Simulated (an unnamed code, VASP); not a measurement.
# Two plane-wave programs on Rb4O

```
CELL_PARAMETERS angstrom
-4.31232 4.31232 4.31232
4.31232 -4.31232 4.31232
4.31232 4.31232 -4.31232
ATOMIC_POSITIONS crystal
Rb 0.00000 0.65811 0.00000
Rb 0.34189 0.34189 0.34189
Rb 0.00000 0.00000 0.65811
Rb 0.65811 0.00000 0.00000
O 0.00000 0.00000 0.00000
```

Alike in both runs: functional PBE; k mesh 6 × 6 × 6; occupations gaussian, width 0.1 eV; no spin polarisation.

The unnamed code relaxed the structure, and its values are those at the end. VASP's run is a single point on that final structure, the one shown.

|  | VASP | unnamed code |
| --- | --- | --- |
| version | VASP 6.6.1 | unnamed code |
| potentials or method | VASP PAW PBE potentials, release 64 (Rb_sv, O) | scalar-relativistic, plane waves, PAW |
| plane-wave cutoff (eV) | 520 | 420 |
| valence electrons in the cell | 42 | 42 |

```csv
,VASP,unnamed code,unnamed code less VASP
gap on the k mesh at the Fermi level (eV),none,none,-
pressure (GPa),0.2,0.1,-0.03
rms of the force components (eV/Å),0.012,0.002,-0.0104
```

A gap of «none» marks a metal or a gap that the smearing closes. The unnamed code's warnings: stress scf threshold loose.

Cost of the runs:

|  | unnamed code | VASP |
| --- | --- | --- |
| wall time | 61 s | not given |
| run on | 1 thread | 1 core |
| processor | Arm Neoverse N1 | Intel Xeon Platinum 8488C (Sapphire Rapids) |
| launch command | `dft run input.yaml --threads 1 --pin off --max-ram 2560MiB --backend cpu --events-out ev --progress --plain --runs-dir out` | `mpirun -np 1 vasp_std > vasp.out` |

Each run was timed once on a host shared with other jobs, which can slow it. The unnamed code's time covers its whole relaxation, of 3 steps. The unnamed code was a development build. These times show the scale of the cost.
